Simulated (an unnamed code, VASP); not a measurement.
**One calculation of HgH, two programs**

```
Hg H
1.0
     5.97936    0.00000    0.00000
    -2.98968    5.17828    0.00000
     0.00000    0.00000    3.01134
Hg H
3 3
Cartesian
  0.0000 3.4522 1.5057
  0.0000 0.0000 0.0000
  2.9897 1.7261 1.5057
  4.4845 2.5891 0.0000
  0.0000 5.1783 0.0000
  1.4948 2.5891 0.0000
```

Alike in both runs: functional PBE; k mesh 6 × 6 × 10; occupations gaussian, width 0.1 eV; no spin polarisation.

The unnamed code relaxed the structure, and its values are those at the end. VASP's run is a single point on that final structure, the one shown.

|  | VASP | unnamed code |
| --- | --- | --- |
| version | VASP 6.6.1 | unnamed code |
| potentials or method | VASP PAW PBE potentials, release 64 (Hg, H) | scalar-relativistic, plane waves, PAW |
| plane-wave cutoff (eV) | 520 | 420 |
| valence electrons in the cell | 39 | 63 |

VASP gave:

| Item | Value |
| --- | --- |
| gap on the k mesh at the Fermi level (eV) | none |
| pressure (GPa) | 0.2 |

**Question.** What did the unnamed code give for the same quantities?

**Answer.** gap on the k mesh at the Fermi level (eV): none; pressure (GPa): 0.0.

A gap of «none» marks a metal or a gap that the smearing closes. With one functional, cell and mesh, what is left measures potentials, basis and numerics. VASP's potentials hold 39 valence electrons a cell and the unnamed code's 63, so a difference there can come from the potentials and not from the codes.

Spin-orbit coupling is off throughout.

How long it took:

|  | unnamed code | VASP |
| --- | --- | --- |
| wall time | 14 s | not given |
| run on | 2 threads | 1 core |
| processor | Arm Neoverse V2 | Intel Xeon 6975P-C (Granite Rapids) |
| launch command | `dft run input.yaml --threads 2 --pin off --max-ram 5120MiB --backend cpu --events-out ev --progress --plain --runs-dir out` | `mpirun -np 1 vasp_std > vasp.out` |

Each time is that of a single run on a host shared with other jobs, which can slow it. The unnamed code's time covers its whole relaxation, of 5 steps. The unnamed code was a development build. These times show the scale of the cost.
